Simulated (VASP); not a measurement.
A run of VASP 6.6.1 is set up as follows.

File INCAR:

```
ALGO     = Normal         # electronic algorithm
EDIFF    = 1E-6           # SCF threshold, eV
ENCUT    = 520            # plane-wave cutoff, eV
GGA      = PE             # functional
ISIF     = 2              # what is computed and relaxed
ISMEAR   = 1              # smearing method
LASPH    = True           # aspherical terms in the spheres
LCHARG   = False          # write CHGCAR
LREAL    = False          # projectors in reciprocal space
LWAVE    = False          # write WAVECAR
NBANDS   = 16             # bands
NELM     = 60             # most SCF steps
PREC     = Accurate       # precision mode
SIGMA    = 0.1            # smearing width, eV
```

Contents of KPOINTS:

```
k-points
0
Gamma
  10 10 8
```

The input POSCAR:

```
CaBr
1.0
    3.9170223800      0.0000000000      0.0000000000
   -1.9585111900      3.3922408900      0.0000000000
    0.0000000000      0.0000000000      4.3410340000
Ca Br
1 1
Direct
   -0.0073697596     -0.0147395193      0.0000000000
    0.3333333302      0.6666666706      0.5000000000
```

Potentials or basis: VASP PAW PBE potentials, release 64 (Ca_sv, Br).

The run is started by

```sh
$ cat potpaw_PBE.64/Ca_sv/POTCAR potpaw_PBE.64/Br/POTCAR > POTCAR
$ mpirun -np 1 vasp_std > vasp.out
```

Estimate the pressure.

0.4 GPa.

Predict the band gap on the k mesh.

zero (an odd number of electrons rules out a gap without spin polarisation).

Estimate the largest force.

0.045 eV/Å.

Forces in eV/Å, atoms in the order of the input:
```
Ca   0.000  0.045  0.000
Br   0.000 -0.045  0.000
```

Caveat: an odd number of electrons without spin polarisation forces a metal; a magnetic or distorted state may lie lower.

Cost: a run of the PBE single point behind this (2 atoms in its input) took 60 s of wall time on one MPI rank of Intel Xeon 6975P-C (Granite Rapids). The host was shared with other jobs, which can slow a run.
